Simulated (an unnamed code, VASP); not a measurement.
# One calculation of MgSe, two programs

```
CELL_PARAMETERS angstrom
0.00000 2.72550 2.72550
2.72550 0.00000 2.72550
2.72550 2.72550 0.00000
ATOMIC_POSITIONS crystal
Mg 0.00000 0.00000 0.00000
Se 0.50000 0.50000 0.50000
```

Alike in both runs: task single point; functional PBE; k mesh 6 × 6 × 6; occupations gaussian, width 0.1 eV; no spin polarisation.

|  | VASP | unnamed code |
| --- | --- | --- |
| version | VASP 6.6.1 | unnamed code |
| potentials or method | VASP PAW PBE potentials, release 64 (Mg, Se), cutoff 600 eV | scalar-relativistic, plane waves, PAW |
| valence electrons in the cell | 8 | 26 |

```csv
,VASP,unnamed code,unnamed code less VASP
gap on the k mesh at the Fermi level (eV),1.80,1.82,+0.023
least direct gap on the mesh (eV),2.60,2.61,+0.010
pressure (GPa),1.9,2.1,+0.12
```

VASP's potentials hold 8 valence electrons a cell and the unnamed code's 26, so a difference there can come from the potentials and not from the codes.

Cost of the runs:

|  | VASP | unnamed code |
| --- | --- | --- |
| wall time | not given | 1.7 s |
| run on | 1 core | 1 thread |
| processor | Intel Xeon 6975P-C (Granite Rapids) | Intel Xeon at 2.3 GHz |
| launch command | `mpirun -np 1 vasp_std > vasp.out` | `dft run input.yaml --threads 1 --pin off --max-ram 2304MiB --backend cpu --events-out ev --progress --plain --runs-dir out` |

Each run was timed once on a shared host, so it is rough. A run may also have computed things that aren't shown. The unnamed code was a development build.
